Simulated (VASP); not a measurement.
A run of VASP 6.6.1 is set up as follows.

Contents of INCAR:

```
  PREC = Accurate
  ENCUT = 520
  EDIFF = 1E-7
  ISMEAR = -1
  SIGMA = 0.08
  LREAL = F
  LASPH = T
  NELM = 80
  ALGO = Normal
  ISIF = 2
  LWAVE = F
  LCHARG = F
  NBANDS = 13
```

Contents of KPOINTS:

```
Automatic mesh
0
Gamma
  15 15 15
```

Contents of POSCAR:

```
AlCo
1.0
    0.0000000000      2.0168308394      2.0168308394
    2.0168308394      0.0000000000      2.0168308394
    2.0168308394      2.0168308394      0.0000000000
Co Al
1 1
Direct
    0.0000000000      0.0000000000      0.0000000000
    0.5000000000      0.5000000000      0.5000000000
```

Potentials or basis: VASP PAW LDA potentials, release 64 (Co, Al).

Run with:

```bash
$ cat potpaw_LDA.64/Co/POTCAR potpaw_LDA.64/Al/POTCAR > POTCAR
$ mpirun -np 1 vasp_std > vasp.out
```

Q: What does it give for the pressure?

A: 159.2 GPa.

Q: What does it give for the band gap on the k mesh?

A: Zero (bands 6 and 7 overlap by 0.16 eV).

Caveat: the cell stands under pressure; the run has no spin polarisation. Spin polarisation is off, so any magnetic state and its effect on volume and gap are missing.

The LDA single point behind this (2 atoms in its input) took 24 s of wall time on one MPI rank of Intel Xeon 8259CL. The host was shared, so the time is rough.
